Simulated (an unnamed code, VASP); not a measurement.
## Two plane-wave programs on Ti2Co

```
CELL_PARAMETERS angstrom
0.00000 3.47362 3.47362
3.47362 0.00000 3.47362
3.47362 3.47362 0.00000
ATOMIC_POSITIONS crystal
Ti 0.12500 0.12500 0.12500
Ti 0.62500 0.12500 0.12500
Ti 0.12500 0.12500 0.62500
Ti 0.12500 0.62500 0.12500
Co 0.50000 0.50000 0.50000
Co 0.75000 0.75000 0.75000
```

Alike in both runs: task single point; functional PBEsol; k mesh 10 × 10 × 10; occupations gaussian, width 0.1 eV; collinear spin.

```csv
,VASP,unnamed code
version,VASP 6.6.1,unnamed code
potentials or method,"VASP PAW PBE potentials, release 64 (Ti_sv, Co)","scalar-relativistic, plane waves, PAW"
plane-wave cutoff (eV),520,420
valence electrons in the cell,66,82
```

```tsv
	VASP	unnamed code	unnamed code less VASP
gap on the k mesh at the Fermi level (eV)	none	none	-
pressure (GPa)	1.5	1.6	+0.09
net moment per atom (μB)	0.29	0.30	+0.005
size of the moment on the site where the two differ most (μB)	0.91	0.95	+0.036
```

VASP's potentials were made for PBE, not for PBEsol. Site moments also hang on the region over which each program counts them. A gap of «none» marks a metal or a gap that the smearing closes. VASP's potentials hold 66 valence electrons a cell and the unnamed code's 82, so a difference there can come from the potentials and not from the codes.

Time and hardware:

- unnamed code: 74 s of wall time on 1 thread of an Arm Neoverse V1, started by `dft run input.yaml --threads 1 --pin off --max-ram 2560MiB --backend cpu --events-out ev --progress --plain --runs-dir out`.

Each time is that of a single run on a shared host, so it is rough. A time includes anything else that the run computed. The unnamed code was a development build.
